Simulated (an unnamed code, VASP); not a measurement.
**One calculation of I, two programs**

```
I
1.0
     5.44415    0.00000    0.00000
    -2.72208    4.71477    0.00000
     0.00000    0.00000    8.49450
I
4
Direct
  0.00000 0.00000 0.25000
  0.00000 0.00000 0.75000
  0.33333 0.66667 0.75000
  0.66667 0.33333 0.25000
```

Alike in both runs: functional PBEsol; k mesh 12 × 12 × 6; occupations gaussian, width 0.1 eV; no spin polarisation.

The unnamed code relaxed the structure, and its values are those at the end. VASP's run is a single point on that final structure, the one shown.

|  | VASP | unnamed code |
| --- | --- | --- |
| version | VASP 6.6.1 | unnamed code |
| potentials or method | VASP PAW PBE potentials, release 64 (I) | scalar-relativistic, plane waves, PAW |
| plane-wave cutoff (eV) | 520 | 420 |
| valence electrons in the cell | 28 | 68 |

```csv
,VASP,unnamed code,unnamed code less VASP
gap on the k mesh at the Fermi level (eV),none,none,-
pressure (GPa),0.0,0.0,0.00
```

VASP's potentials were made for PBE, not for PBEsol. A gap of «none» marks a metal or a gap that the smearing closes. VASP's potentials hold 28 valence electrons a cell and the unnamed code's 68, so a difference there can come from the potentials and not from the codes.

Neither program's run includes spin-orbit coupling.
